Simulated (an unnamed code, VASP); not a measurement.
**TiS2: VASP beside the unnamed code**

The input INCAR:

```
SYSTEM = TiS2
PREC = Accurate ; ENCUT = 400
EDIFF = 1E-6 ; ISMEAR = 0
SIGMA = 0.04 ; LREAL = .False.
LASPH = .True. ; NELM = 120
ALGO = Normal ; ISIF = 2
LWAVE = .False. ; LCHARG = .False.
LDIPOL = .True. ; IDIPOL = 3
DIPOL = 0.5 0.5 0.365 ; GGA = RE
IVDW = 12 ; NBANDS = 19
GGA_COMPAT = .False. ; NELMDL = -8
```

Contents of KPOINTS:

```
Automatic mesh
0
Gamma
  12 12 1
  0 0 0
```

File POSCAR:

```
TiS2
1.0
    3.3211075599      0.0000000000      0.0000000000
   -1.6605537799      2.8761635156      0.0000000000
    0.0000000000      0.0000000000     25.6600000000
S Ti
2 1
Direct
    0.3333333333      0.6666666667      0.3083460559
    0.6666666667      0.3333333333      0.4212361392
    0.0000000000      0.0000000000      0.3648842451
```

Input for the unnamed code:

```yaml
crystal:
  lattice:
    - [3.3211075599, 0.0, 0.0]
    - [-1.6605537799, 2.8761635156, 0.0]
    - [0.0, 0.0, 25.66]
  atoms:
    - { symbol: S, position: [0.3333333333, 0.6666666667, 0.3083460559] }
    - { symbol: Ti, position: [0.0, 0.0, 0.3648842451] }
    - { symbol: S, position: [0.6666666667, 0.3333333333, 0.4212361392] }
basis:
  ecutwfc: 420
kpoints:
  mp_grid: { grid: [12, 12, 1] }
hamiltonian:
  xc: revpbe
  dispersion: d3bj
  pseudopotentials: { kind: paw, paw: { folder: soft_1 } }
scf:
  occupations: { method: gaussian, width: 0.04 }
  n_extra_bands: 7
  max_iter: 160
output:
  forces: true
  eigenvalues: true
efield:
  axis: 3
  dipole_correction: true
```

Alike in both runs: task single point; functional revPBE; dispersion D3(BJ); k mesh 12 × 12 × 1; occupations gaussian, width 0.04 eV; no spin polarisation.

```csv
,VASP,unnamed code
version,VASP 6.6.1,unnamed code
potentials or method,"VASP PAW PBE potentials, release 64 (S, Ti_sv), cutoff 400 eV","scalar-relativistic, plane waves, PAW"
valence electrons in the cell,24,24
```

```csv
,VASP,unnamed code,unnamed code less VASP
gap on the k mesh at the Fermi level (eV),none,none,-
rms of the force components (eV/Å),0.042,0.036,-0.0059
```

VASP's potentials were made for PBE, not for revPBE. A gap of «none» marks a metal or a gap that the smearing closes.

How long it took:

- unnamed code: 5.3 s of wall time on 2 threads of an Intel Xeon Platinum 8488C (Sapphire Rapids), started by `dft run input.yaml --threads 2 --pin off --max-ram 5120MiB --backend cpu --events-out ev --progress --plain --runs-dir out`.

Each run was timed once on a shared host, so it is rough. A time includes anything else that the run computed. The unnamed code was a development build.
